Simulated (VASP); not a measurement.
A run of VASP 6.6.1 is set up as follows.

Contents of INCAR:

```
PREC     = Accurate       # precision mode
ENCUT    = 500            # plane-wave cutoff, eV
EDIFF    = 1E-6           # SCF threshold, eV
ISMEAR   = -1             # smearing method
SIGMA    = 0.03           # smearing width, eV
LREAL    = False          # projectors in reciprocal space
LASPH    = True           # aspherical terms in the spheres
NELM     = 200            # most SCF steps
ALGO     = Normal         # electronic algorithm
ISIF     = 2              # what is computed and relaxed
LWAVE    = False          # write WAVECAR
LCHARG   = False          # write CHGCAR
ISPIN    = 2              # spin polarisation
MAGMOM   = 3 0            # initial moments
LORBIT   = 11             # projections on sites
LMAXMIX  = 4              # l up to which the mixer works
GGA      = CA             # functional
NBANDS   = 24             # bands
GGA_COMPAT= False
```

File KPOINTS:

```
regular mesh
0
Gamma
  12 12 12
```

Contents of POSCAR:

```
MnZn
1.0
    3.0700000000      0.0000000000      0.0000000000
    0.0000000000      3.0700000000      0.0000000000
    0.0000000000      0.0000000000      3.0700000000
Mn Zn
1 1
Direct
    0.0000000000      0.0000000000      0.0000000000
    0.5000000000      0.5000000000      0.5000000000
```

Potentials or basis: VASP PAW LDA potentials, release 64 (Mn_pv, Zn).

Run with:

```sh
$ cat potpaw_LDA.64/Mn_pv/POTCAR potpaw_LDA.64/Zn/POTCAR > POTCAR
$ mpirun -np 1 vasp_std > vasp.out
```

Question: What does it give for the site moments?

Answer: Mn +2.96; Zn -0.06 μB.

Question: Predict the pressure.

Answer: -17.8 GPa.

Question: Predict the net moment.

Answer: 2.97 μB per cell.

Question: Estimate the band gap on the k mesh.

Answer: Zero (filled and empty bands overlap).

Caveat: the cell stands under tension.

Cost: the LDA single point behind this (2 atoms in its input) needed 58 s of wall time on one MPI rank of Intel Xeon 8481C. The host was shared with other jobs, which can slow a run.
